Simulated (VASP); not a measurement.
Set up this calculation in VASP 6.6.1, as the native input.

```
Task                   : relaxation of cell and atoms
Functional             : PBE
Dispersion             : D3(BJ)
Potentials or basis    : VASP PAW PBE potentials, release 64 (Na_pv, P)
Cutoff                 : 600 eV
k mesh                 : 8 × 6 × 4
Occupations            : gaussian, width 0.02 eV
Spin                   : no spin polarisation
Dipole correction      : no
Further INCAR settings : ALGO = Normal; EDIFF = 1e-06; IBRION = 2; EDIFFG = -0.01; NSW = 100; ISIF = 3
```

The structure of NaP2 lies in POSCAR:

```
NaP2
1.0
    3.2812696928      0.0000000000      0.0000000000
   -1.4084319369      5.4517927501      0.0000000000
   -0.3970267765     -1.1274864546      6.8442085592
Na P
2 4
Direct
    0.1193823779      0.7888645110      0.1735042907
    0.8806176221      0.2111354890      0.8264957093
    0.6099992688      0.6760825509      0.7846606173
    0.9055232563      0.3023651881      0.4248330913
    0.3900007312      0.3239174491      0.2153393827
    0.0944767437      0.6976348119      0.5751669087
```

The input as run:

INCAR

```
SYSTEM = NaP2
ALGO = Normal ; EDIFF = 1E-6
EDIFFG = -0.01 ; ENCUT = 600
GGA = PE ; IBRION = 2
ISIF = 3 ; ISMEAR = 0
IVDW = 12 ; LASPH = .TRUE.
LCHARG = .FALSE. ; LREAL = .FALSE.
LWAVE = .FALSE. ; NELM = 80
NSW = 100 ; PREC = Accurate
SIGMA = 0.02
```

KPOINTS

```
k-points
0
G
  8 6 4
  0 0 0
```

Potentials or basis: VASP PAW PBE potentials, release 64 (Na_pv, P).

Command:

```bash
$ cat potpaw_PBE.64/Na_pv/POTCAR potpaw_PBE.64/P/POTCAR > POTCAR
$ mpirun -np 1 vasp_std > vasp.out
```

It gave:

```yaml
Relaxed_volume: 20.44 Å³/atom
Relaxed_cell: a = 3.275 Å, b = 5.631 Å, c = 6.967 Å, α = 98.01°, β = 93.32°, γ = 104.46°
Space_group_after_relaxing_to_0.1_Å: P-1 (No. 2)
Energy_gained_by_relaxing: 0.1 meV/atom
Ionic_steps: 9
Pressure_after_relaxing: 0.0 GPa
Largest_force_after_relaxing: 0.006 eV/Å
Band_gap_on_the_k_mesh: 0.88 eV (least direct gap 1.64 eV)
Dispersion_energy_per_atom: -0.311 eV
```

Run time: 23 min on 1 thread of Oxide Virtual Turin-like Processor (shared host), peak memory 0.41 GiB.
